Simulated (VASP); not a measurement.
Wanted: the native input for a VASP 6.6.1 run.

```yaml
Task: single point
Functional: PBE
Potentials_or_basis: VASP PAW PBE potentials, release 64 (Ga_d, Bi_d, Se)
Cutoff: 500 eV
k_mesh: 3 × 3 × 2
Occupations: gaussian, width 0.15 eV
Spin: no spin polarisation
Dipole_correction: no
Further_INCAR_settings: ALGO = Normal; EDIFF = 1e-06; NBANDS = 31
```

The structure of GaBiSe3 lies in POSCAR:

```
GaBiSe3
1.0
    5.2270363934      0.0000000000      0.0000000000
   -2.6135181967      4.5267463032      0.0000000000
    0.0000000000      0.0000000000      5.5341500882
Ga Bi Se
1 1 3
Direct
    0.0000000000      0.0000000000      0.5000000000
    0.6666666667      0.3333333333      0.5000000000
    0.0000000000      0.0000000000      0.0000000000
    0.3333333333      0.6666666667      0.5000000000
    0.3333333333      0.6666666667      0.0000000000
```

The cell was generated, and may not be a known phase.

The input as run:

INCAR

```
SYSTEM = GaBiSe3
ALGO = Normal ; EDIFF = 1E-6
ENCUT = 500 ; GGA = PE
GGA_COMPAT = .False. ; ISIF = 2
ISMEAR = 0 ; LASPH = .True.
LCHARG = .False. ; LREAL = .False.
LWAVE = .False. ; NBANDS = 31
NELM = 120 ; PREC = Accurate
SIGMA = 0.15
```

KPOINTS

```
k-points
0
Gamma
  3 3 2
  0 0 0
```

Potentials or basis: VASP PAW PBE potentials, release 64 (Ga_d, Bi_d, Se).

Launch:

```console
$ cat potpaw_PBE.64/Ga_d/POTCAR potpaw_PBE.64/Bi_d/POTCAR potpaw_PBE.64/Se/POTCAR > POTCAR
$ mpirun -np 1 vasp_std > vasp.out
```

It gave:

```
Pressure               : 0.4 GPa
Band gap on the k mesh : zero (bands 23 and 24 overlap by 0.38 eV)
```

Caveat: the k points lie up to 0.57 Å⁻¹ apart; spin-orbit coupling is left out, which moves the levels of the heavy elements.

Wall time 25 s on 1 thread of Intel Xeon 8481C, on a shared host, peak memory 0.24 GiB.
